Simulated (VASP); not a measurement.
# Br: single point with PBE

Crystal: Br.

```xyz
1
Lattice="-1.8831 1.8831 1.8831 1.8831 -1.8831 1.8831 1.8831 1.8831 -1.8831" Properties=species:S:1:pos:R:3 pbc="T T T"
Br    0.0000    0.0000    0.0000
```

| Item | Value |
| --- | --- |
| Program | VASP 6.6.1 |
| Task | single point |
| Functional | PBE |
| Potentials or basis | VASP PAW PBE potentials, release 64 (Br) |
| Cutoff | 500 eV |
| k mesh | 20 × 20 × 20 |
| Occupations | fermi-dirac, width 0.05 eV |
| Spin | no spin polarisation |

```json
{
  "Pressure": "0.0 GPa",
  "Band gap on the k mesh": "zero (an odd number of electrons rules out a gap without spin polarisation)"
}
```

Levels at points of the mesh, in eV from the Fermi level:
```
           k point  band 1  band 2  band 3  band 4  band 5  band 6  band 7  band 8  band 9
(0.00, 0.00, 0.00)  -15.31    0.72    0.72    0.72    7.80   12.67   12.67   12.67   15.31
(0.50, 0.00, 0.00)  -13.91   -4.46   -0.77    0.46    7.57    9.67   16.02   16.48   17.16
(0.50, 0.50, 0.50)  -13.03   -2.54   -2.54   -2.54    6.47    6.47   19.82   19.82   19.82
```

Wall time 29 s on 1 thread of Intel Xeon 8481C, on a shared host, peak memory 0.18 GiB.

Caveat: an odd number of electrons without spin polarisation forces a metal; a magnetic or distorted state may lie lower.
